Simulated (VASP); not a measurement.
# Ga2AsP (P-4m2) in VASP: further runs

The runs below take Ga2AsP through single point, with PBE.

Everything below comes from runs of VASP 6.6.1. Logs are shortened: lines on timing, memory, paths and dates and some standing lists are left out, and cuts for length are marked.

### Step 1. The cell of the first run

The structure is tetragonal, space group P-4m2 (No. 115). The conventional cell has a = 3.931 Å, b = 3.931 Å, c = 5.553 Å, α = 90.00°, β = 90.00°, γ = 90.00°. P (site symmetry -4m2) has 4 Ga at 2.38 Å within 3.1 Å. Ga (site symmetry 2mm) has 2 P at 2.38 Å and 2 As at 2.43 Å within 3.1 Å. Within 3.2 Å of As (site symmetry -4m2) lie 4 Ga at 2.43 Å.

### Step 2. Single point, PBE

Contents of INCAR:

```
PREC = Accurate
ENCUT = 500
EDIFF = 1E-6
ISMEAR = 0
SIGMA = 0.01
LREAL = F
LASPH = T
NELM = 120
ALGO = Normal
ISIF = 2
LWAVE = F
LCHARG = F
GGA = PE
NBANDS = 26
GGA_COMPAT = F
```

Contents of KPOINTS:

```
Automatic mesh
0
Gamma
  2 2 2
```

Contents of POSCAR:

```
Ga2AsP
1.0
    3.9313280010      0.0000000000      0.0000000000
    0.0000000000      3.9313280010      0.0000000000
    0.0000000000      0.0000000000      5.5531814462
P Ga As
1 2 1
Direct
    0.0000000000      0.0000000000      0.0000000000
    0.0000000000      0.5000000000      0.7585251816
    0.5000000000      0.0000000000      0.2414748184
    0.5000000000      0.5000000000      0.5000000000
```

Potentials or basis: VASP PAW PBE potentials, release 64 (P, Ga_d, As).

Command:

```
cat potpaw_PBE.64/P/POTCAR potpaw_PBE.64/Ga_d/POTCAR potpaw_PBE.64/As/POTCAR > POTCAR
mpirun -np 1 vasp_std > vasp.out
```

OUTCAR:

```text
PREC = Accurate
   ENCUT = 500
   EDIFF = 1E-6
   ISMEAR = 0
   LREAL = F
   LASPH = T
   NELM = 120
   ISIF = 2
   GGA = PE

 ion  position               nearest neighbor table
   1  0.000  0.000  0.000-   2 2.38   3 2.38   2 2.38   3 2.38
   2  0.000  0.500  0.759-   1 2.38   1 2.38   4 2.43   4 2.43
   3  0.500  0.000  0.241-   1 2.38   1 2.38   4 2.43   4 2.43
   4  0.500  0.500  0.500-   2 2.43   3 2.43   3 2.43   2 2.43

  LATTYP: Found a simple tetragonal cell.
 ALAT       =     3.9313280010
 C/A-ratio  =     1.4125459501

  Lattice vectors:

 A1 = (   3.9313280010,   0.0000000000,   0.0000000000)
 A2 = (   0.0000000000,   3.9313280010,   0.0000000000)
 A3 = (   0.0000000000,   0.0000000000,   5.5531814462)

Analysis of symmetry for initial positions (statically):
=====================================================================
 Subroutine PRICEL returns:
 Original cell was already a primitive cell.

 Routine SETGRP: Setting up the symmetry group for a
 simple tetragonal supercell.

 Subroutine GETGRP returns: Found  8 space group operations
 (whereof  8 operations were pure point group operations)
 out of a pool of 16 trial point group operations.

The static configuration has the point symmetry D_2d.

Analysis of symmetry for dynamics (positions and initial velocities):
=====================================================================
 Subroutine PRICEL returns:
 Original cell was already a primitive cell.

 Routine SETGRP: Setting up the symmetry group for a
 simple tetragonal supercell.

 Subroutine GETGRP returns: Found  8 space group operations
 (whereof  8 operations were pure point group operations)
 out of a pool of 16 trial point group operations.

The dynamic configuration has the point symmetry D_2d.

 Subroutine INISYM returns: Found  8 space group operations
 (whereof  8 operations are pure point group operations),
 and found     1 'primitive' translations

----------------------------------------------------------------------------------------

                                     Primitive cell

  volume of cell :      85.8263

  direct lattice vectors                    reciprocal lattice vectors
     3.931328001  0.000000000  0.000000000     0.254366972  0.000000000  0.000000000
     0.000000000  3.931328001  0.000000000     0.000000000  0.254366972  0.000000000
     0.000000000  0.000000000  5.553181446     0.000000000  0.000000000  0.180076954

[... 67 lines left out ...]
   NELM   =    120;   NELMIN=  2; NELMDL= -5     # of ELM steps
   EDIFF  = 0.1E-05   stopping-criterion for ELM
   LREAL  =      F    real-space projection
   EDIFFG = 0.1E-04   stopping-criterion for IOM
   NSW    =      0    number of steps for IOM
   IBRION =     -1    ionic relax: 0-MD 1-quasi-New 2-CG
   NFREE  =      0    steps in history (QN), initial steepest desc. (CG)
   ISIF   =      2    stress and relaxation
   ISYM   =      2    0-nonsym 1-usesym 2-fastsym
   POTIM  = 0.5000    time-step for ionic-motion
   TEBEG  =    0.0;   TEEND  =   0.0 temperature during run
   PSTRESS=    0.0 pullay stress
   NELECT =      36.0000    total number of electrons
   NUPDOWN=      -1.0000    fix difference up-down
   EMIN   =  10.00;   EMAX   =-10.00  energy-range for DOS
   EFERMI =   0.00;   METHOD = LEGACY
   ISMEAR =     0;   SIGMA  =   0.01  broadening in eV -4-tet -1-fermi 0-gaus
   EFERMI_NEDOS =   21; number of points for ismear=-14 and -15
   IALGO  =     38    algorithm
   IMIX   =      4    mixing-type and parameters
     AMIX     =   0.40;   BMIX     =  1.00
     AMIX_MAG =   1.60;   BMIX_MAG =  1.00
  volume/ion in A,a.u.               =      21.46       144.80
  Fermi-wavevector in a.u.,A,eV,Ry     =   1.225469  2.315800 20.432866  1.501773
  Thomas-Fermi vector in A             =   2.360505
   LORBIT       =      0    0 simple, 1 ext, 2 COOP (PROOUT), +10 PAW based schemes
   GGA     = PE    functional components
   LHFCALC =     F    Hartree Fock is set to
   AEXX    =    0.0000 exact exchange contribution
   IVDW    =     0    specifies the selected vdW correction
   LEPSILON=     F    determine dielectric tensor
   LRPA    =     F    only Hartree local field effects (RPA)
 non-spin polarized calculation
 Gauss-broadening in eV      SIGMA  =   0.01
  energy-cutoff  :      500.00
  volume of cell :       85.83
 maximum number of plane-waves:      2212
 NGX is ok and might be reduce to    30
   NGX = 15   NGY = 15   NGZ = 21

 number of electron      35.9999990 magnetization

 Free energy of the ion-electron system (eV)
  ---------------------------------------------------
  ext. energy  EPLUGINS =         0.00000000
  ---------------------------------------------------
  free energy    TOTEN  =       -15.56654612 eV

  energy without entropy =      -15.56654612  energy(sigma->0) =      -15.56654612

 E-fermi :   4.4853     XC(G=0):  -9.6163

 val. band max:        4.4369238523   @ k =   0.0000   0.0000   0.0000
 cond. band min:       5.4761588988   @ k =   0.0000   0.0000   0.0000
 fundamental gap:      1.0392350465
 Fermi energy:         4.4852503817

 k-point     1 :       0.0000    0.0000    0.0000
  band No.  band energies     occupation
      1     -10.5308      2.00000
      2     -10.4560      2.00000
      3     -10.4560      2.00000
      4     -10.4258      2.00000
      5     -10.4137      2.00000
      6     -10.4005      2.00000
[... 163 lines left out ...]
     25      10.4531      0.00000
     26      10.4531      0.00000

------------------------ aborting loop because EDIFF is reached ----------------------------------------

  FORCE on cell =-STRESS in cart. coord.  units (eV):
  Direction    XX          YY          ZZ          XY          YZ          ZX
  --------------------------------------------------------------------------------------
  -------------------------------------------------------------------------------------
  Total        3.9000196      3.9000196      0.2836896      0.0000000      0.0000000      0.0000000
  in kB       72.8042864     72.8042864      5.2958250      0.0000000      0.0000000      0.0000000
  external PRESSURE =      50.3014659 kB  Pullay stress =       0.0000000 kB

 VOLUME and BASIS-vectors are now :
 -----------------------------------------------------------------------------
  energy-cutoff  :      500.00
  volume of cell :       85.83
      direct lattice vectors                 reciprocal lattice vectors
     3.931328001  0.000000000  0.000000000     0.254366972  0.000000000  0.000000000
     0.000000000  3.931328001  0.000000000     0.000000000  0.254366972  0.000000000
     0.000000000  0.000000000  5.553181446     0.000000000  0.000000000  0.180076954

 POSITION                                       TOTAL-FORCE (eV/Angst)
 -----------------------------------------------------------------------------------
      0.00000      0.00000      0.00000         0.000000     -0.000000      0.000000
      0.00000      1.96566      4.21223         0.000000      0.000000      0.052181
      1.96566      0.00000      1.34095        -0.000000     -0.000000     -0.052181
      1.96566      1.96566      2.77659         0.000000     -0.000000      0.000000
 -----------------------------------------------------------------------------------
    total drift:                                0.000000      0.000000     -0.000000

  FREE ENERGIE OF THE ION-ELECTRON SYSTEM (eV)
  ---------------------------------------------------
  free  energy   TOTEN  =       -15.5665461204 eV

  energy  without entropy=      -15.5665461204  energy(sigma->0) =      -15.56654612
```

stdout:

```text
POSCAR found type information on POSCAR P GaAs
 POSCAR found :  3 types and       4 ions
 scaLAPACK will be used
 LDA part: xc-table for (Slater+PW92), standard interpolation
 POSCAR, INCAR and KPOINTS ok, starting setup
 FFT: planning ... GRIDC
 FFT: planning ... GRID_SOFT
 FFT: planning ... GRID
 WAVECAR not read
 entering main loop
```

It took 15 s on 1 thread of Intel Xeon Platinum 8259CL at 2.50GHz (Skylake/Cascade Lake), shared host; peak memory 0.18 GiB.

What came out:

```
Free energy            : -15.5665 eV
Pressure               : 5.0 GPa
Largest force          : 0.052 eV/Å
Band gap on the k mesh : 1.04 eV
```

Forces on the atoms (eV/Å):
```
P    0.000  0.000  0.000
Ga   0.000  0.000  0.052
Ga   0.000  0.000 -0.052
As   0.000  0.000  0.000
```

Stress tensor (GPa, compression positive):
```
7.28 0.00 0.00
0.00 7.28 0.00
0.00 0.00 0.53
```

Levels at points of the mesh, in eV from the valence-band top:
```csv
k point,band 16,band 17,band 18,band 19,band 20,band 21
"(0.00, 0.00, 0.00)",-0.05,0.00,0.00,1.04,1.47,1.59
"(0.50, 0.00, 0.00)",-3.43,-1.54,-0.99,2.58,3.09,5.51
"(0.50, 0.50, 0.00)",-2.73,-2.73,-2.63,1.21,1.65,1.65
"(0.00, 0.00, 0.50)",-2.00,-1.49,-1.49,1.75,2.12,3.37
"(0.50, 0.00, 0.50)",-1.21,-1.15,-0.89,1.20,1.24,4.34
"(0.50, 0.50, 0.50)",-3.60,-3.49,-3.45,4.62,4.66,4.66
```

Caveat: the k points lie up to 0.80 Å⁻¹ apart. A k mesh can miss the band edges.

### Step 3. Single point, PBE

Contents of INCAR:

```
SYSTEM = Ga2AsP
  ALGO = Normal
  EDIFF = 1E-6
  ENCUT = 500
  GGA = PE
  GGA_COMPAT = .False.
  ISIF = 2
  ISMEAR = 0
  LASPH = .True.
  LCHARG = .False.
  LREAL = .False.
  LWAVE = .False.
  NBANDS = 26
  NELM = 120
  PREC = Accurate
  SIGMA = 0.01
```

Contents of KPOINTS:

```
k-points
0
Gamma
  4 4 4
  0 0 0
```

POSCAR is that of step 2.

Potentials or basis: VASP PAW PBE potentials, release 64 (P, Ga_d, As).

Command:

```
cat potpaw_PBE.64/P/POTCAR potpaw_PBE.64/Ga_d/POTCAR potpaw_PBE.64/As/POTCAR > POTCAR
mpirun -np 1 vasp_std > vasp.out
```

OUTCAR:

```text
SYSTEM = Ga2AsP
   EDIFF = 1E-6
   ENCUT = 500
   GGA = PE
   ISIF = 2
   ISMEAR = 0
   LASPH = .True.
   LREAL = .False.
   NELM = 120
   PREC = Accurate

 ion  position               nearest neighbor table
   1  0.000  0.000  0.000-   2 2.38   3 2.38   2 2.38   3 2.38
   2  0.000  0.500  0.759-   1 2.38   1 2.38   4 2.43   4 2.43
   3  0.500  0.000  0.241-   1 2.38   1 2.38   4 2.43   4 2.43
   4  0.500  0.500  0.500-   2 2.43   3 2.43   3 2.43   2 2.43

  LATTYP: Found a simple tetragonal cell.
 ALAT       =     3.9313280010
 C/A-ratio  =     1.4125459501

  Lattice vectors:

 A1 = (   3.9313280010,   0.0000000000,   0.0000000000)
 A2 = (   0.0000000000,   3.9313280010,   0.0000000000)
 A3 = (   0.0000000000,   0.0000000000,   5.5531814462)

Analysis of symmetry for initial positions (statically):
=====================================================================
 Subroutine PRICEL returns:
 Original cell was already a primitive cell.

 Routine SETGRP: Setting up the symmetry group for a
[... 162 lines left out ...]
  free energy    TOTEN  =       -17.22691441 eV

  energy without entropy =      -17.22691441  energy(sigma->0) =      -17.22691441

 E-fermi :   4.3492     XC(G=0):  -9.6888

 val. band max:        4.2936414618   @ k =   0.0000   0.0000   0.0000
 cond. band min:       5.3699768659   @ k =   0.0000   0.0000   0.0000
 fundamental gap:      1.0763354041
 Fermi energy:         4.3491814539

 k-point     1 :       0.0000    0.0000    0.0000
  band No.  band energies     occupation
      1     -10.5432      2.00000
      2     -10.4360      2.00000
      3     -10.4360      2.00000
      4     -10.4312      2.00000
      5     -10.3800      2.00000
      6     -10.3794      2.00000
[... 511 lines left out ...]
     25      10.3790      0.00000
     26      10.3790      0.00000

------------------------ aborting loop because EDIFF is reached ----------------------------------------

  FORCE on cell =-STRESS in cart. coord.  units (eV):
  Direction    XX          YY          ZZ          XY          YZ          ZX
  --------------------------------------------------------------------------------------
  -------------------------------------------------------------------------------------
  Total        1.6647162      1.6647162      1.1964028      0.0000000      0.0000000     -0.0000000
  in kB       31.0763750     31.0763750     22.3340556      0.0000000      0.0000000     -0.0000000
  external PRESSURE =      28.1622685 kB  Pullay stress =       0.0000000 kB

 VOLUME and BASIS-vectors are now :
 -----------------------------------------------------------------------------
  energy-cutoff  :      500.00
  volume of cell :       85.83
      direct lattice vectors                 reciprocal lattice vectors
     3.931328001  0.000000000  0.000000000     0.254366972  0.000000000  0.000000000
     0.000000000  3.931328001  0.000000000     0.000000000  0.254366972  0.000000000
     0.000000000  0.000000000  5.553181446     0.000000000  0.000000000  0.180076954

 POSITION                                       TOTAL-FORCE (eV/Angst)
 -----------------------------------------------------------------------------------
      0.00000      0.00000      0.00000         0.000000     -0.000000      0.000000
      0.00000      1.96566      4.21223         0.000000      0.000000      0.068104
      1.96566      0.00000      1.34095        -0.000000     -0.000000     -0.068104
      1.96566      1.96566      2.77659         0.000000     -0.000000      0.000000
 -----------------------------------------------------------------------------------
    total drift:                                0.000000      0.000000     -0.000000

  FREE ENERGIE OF THE ION-ELECTRON SYSTEM (eV)
  ---------------------------------------------------
  free  energy   TOTEN  =       -17.2269144140 eV

  energy  without entropy=      -17.2269144140  energy(sigma->0) =      -17.22691441
```

OSZICAR:

```text
N       E                     dE             d eps       ncg     rms          rms(c)
DAV:   1     0.236082412741E+03    0.23608E+03   -0.16652E+04   952   0.194E+03
DAV:   2     0.100736881078E+02   -0.22601E+03   -0.21827E+03  1016   0.437E+02
DAV:   3    -0.167607511350E+02   -0.26834E+02   -0.26338E+02  1186   0.119E+02
DAV:   4    -0.176479643811E+02   -0.88721E+00   -0.88465E+00  1056   0.218E+01
DAV:   5    -0.176713922625E+02   -0.23428E-01   -0.23411E-01  1210   0.334E+00    0.512E+00
DAV:   6    -0.172676122105E+02    0.40378E+00   -0.66386E-01  1376   0.114E+01    0.303E+00
DAV:   7    -0.172245749692E+02    0.43037E-01   -0.31808E-01  1082   0.291E+00    0.129E+00
DAV:   8    -0.172268648775E+02   -0.22899E-02   -0.53846E-02  1174   0.286E+00    0.176E-01
DAV:   9    -0.172265244221E+02    0.34046E-03   -0.78787E-03  1164   0.147E+00    0.635E-02
DAV:  10    -0.172267804625E+02   -0.25604E-03   -0.11263E-03  1090   0.278E-01    0.312E-02
DAV:  11    -0.172269046084E+02   -0.12415E-03   -0.17294E-04  1092   0.812E-02    0.198E-02
DAV:  12    -0.172269116996E+02   -0.70912E-05   -0.12838E-05  1216   0.207E-02    0.729E-03
DAV:  13    -0.172269142378E+02   -0.25382E-05   -0.45816E-06   864   0.127E-02    0.249E-03
DAV:  14    -0.172269144140E+02   -0.17615E-06   -0.19866E-07   618   0.536E-03
   1 F= -.17226914E+02 E0= -.17226914E+02  d E =-.707348E-17
```

It took 32 s on 1 thread of Intel Xeon Platinum 8259CL at 2.50GHz (Skylake/Cascade Lake), shared host; peak memory 0.2 GiB.

What came out:

| Quantity | Value |
| --- | --- |
| Free energy | -17.2269 eV |
| Pressure | 2.8 GPa |
| Largest force | 0.068 eV/Å |
| Band gap on the k mesh | 1.08 eV |

Forces on the atoms (eV/Å):
```
P    0.000  0.000  0.000
Ga   0.000  0.000  0.068
Ga   0.000  0.000 -0.068
As   0.000  0.000  0.000
```

A k mesh can miss the band edges.

### Step 4. Single point, PBE

Contents of INCAR:

```
SYSTEM = Ga2AsP
PREC     = Accurate       ! precision mode
ENCUT    = 500            ! plane-wave cutoff, eV
EDIFF    = 1E-6           ! SCF threshold, eV
ISMEAR   = -1             ! smearing method
SIGMA    = 0.001          ! smearing width, eV
LREAL    = .FALSE.        ! projectors in reciprocal space
LASPH    = .TRUE.         ! aspherical terms in the spheres
NELM     = 120            ! most SCF steps
ALGO     = Normal         ! electronic algorithm
ISIF     = 2              ! what is computed and relaxed
LWAVE    = .FALSE.        ! write WAVECAR
LCHARG   = .TRUE.         ! write CHGCAR
GGA      = PE             ! functional
LELF     = .TRUE.         ! ELF
LVHAR    = .TRUE.       
NBANDS   = 26             ! bands
GGA_COMPAT= .FALSE.
```

Contents of KPOINTS:

```
Automatic mesh
0
G
  4 4 4
  0 0 0
```

POSCAR is that of step 3.

Command:

```
cat potpaw_PBE.64/P/POTCAR potpaw_PBE.64/Ga_d/POTCAR potpaw_PBE.64/As/POTCAR > POTCAR
mpirun -np 1 vasp_std > vasp.out
```

Wall time 33 s (1 thread of Intel Xeon Platinum 8259CL at 2.50GHz (Skylake/Cascade Lake), shared host); peak memory 0.19 GiB.

The run converged. Its results:

- Free energy: -17.2269 eV
- Pressure: 2.8 GPa
- Largest force: 0.068 eV/Å
- Band gap on the k mesh: 1.08 eV

Forces on the atoms (eV/Å):
```
P    0.000  0.000  0.000
Ga   0.000  0.000  0.068
Ga   0.000  0.000 -0.068
As   0.000  0.000  0.000
```

Stress tensor (GPa, compression positive):
```
3.11 0.00 0.00
0.00 3.11 0.00
0.00 0.00 2.23
```

Levels at points of the mesh, in eV from the valence-band top:
```
           k point  band 16  band 17  band 18  band 19  band 20  band 21
(0.00, 0.00, 0.00)    -0.03     0.00     0.00     1.08     1.54     1.65
(0.50, 0.00, 0.00)    -3.37    -1.52    -0.96     2.65     3.16     5.54
(0.50, 0.50, 0.00)    -2.69    -2.69    -2.58     1.28     1.71     1.71
(0.00, 0.00, 0.50)    -1.97    -1.46    -1.46     1.82     2.20     3.42
(0.50, 0.00, 0.50)    -1.18    -1.13    -0.86     1.26     1.29     4.43
(0.50, 0.50, 0.50)    -3.57    -3.43    -3.39     4.66     4.70     4.70
```

(Part 1 of 2 ends here.)
